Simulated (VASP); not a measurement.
Wanted: the native input for a VASP 6.6.1 run.

```
Task                   : single point
Functional             : PBE
Potentials or basis    : VASP PAW PBE potentials, release 64 (Ta_pv, In_d)
Cutoff                 : 500 eV
k mesh                 : 6 × 6 × 6
Occupations            : gaussian, width 0.1 eV
Spin                   : no spin polarisation
Dipole correction      : no
Further INCAR settings : ALGO = Normal; EDIFF = 1e-06; NBANDS = 36
```

The structure of Ta4In lies in POSCAR:

```
Ta4In
1.0
    2.3776604883      1.3727429230      4.8320793032
   -2.3776604883      1.3727429230      4.8320793032
    0.0000000000     -2.7454858460      4.8320793032
Ta In
4 1
Direct
    0.7958617321      0.7958617321      0.7958617321
    0.4068987139      0.4068987139      0.4068987139
    0.2041382679      0.2041382679      0.2041382679
    0.5931012861      0.5931012861      0.5931012861
    0.0000000000      0.0000000000      0.0000000000
```

These files were run (other wordings do the same):

INCAR

```
PREC = Accurate ; ENCUT = 500
EDIFF = 1E-6 ; ISMEAR = 0
SIGMA = 0.1 ; LREAL = False
LASPH = True ; NELM = 120
ALGO = Normal ; ISIF = 2
LWAVE = False ; LCHARG = False
GGA = PE ; NBANDS = 36
GGA_COMPAT = False
```

KPOINTS

```
Automatic mesh
0
Gamma
  6 6 6
```

Potentials or basis: VASP PAW PBE potentials, release 64 (Ta_pv, In_d).

Command:

```sh
$ cat potpaw_PBE.64/Ta_pv/POTCAR potpaw_PBE.64/In_d/POTCAR > POTCAR
$ mpirun -np 1 vasp_std > vasp.out
```

Results of the run:

```
Pressure               : 0.3 GPa
Largest force          : 0.197 eV/Å
Band gap on the k mesh : zero (an odd number of electrons rules out a gap without spin polarisation)
```

Caveat: spin-orbit coupling is left out, which moves the levels of the heavy elements.

It took 2.6 min on 1 thread of Intel Xeon 8481C, with other jobs on the host, peak memory 0.29 GiB.
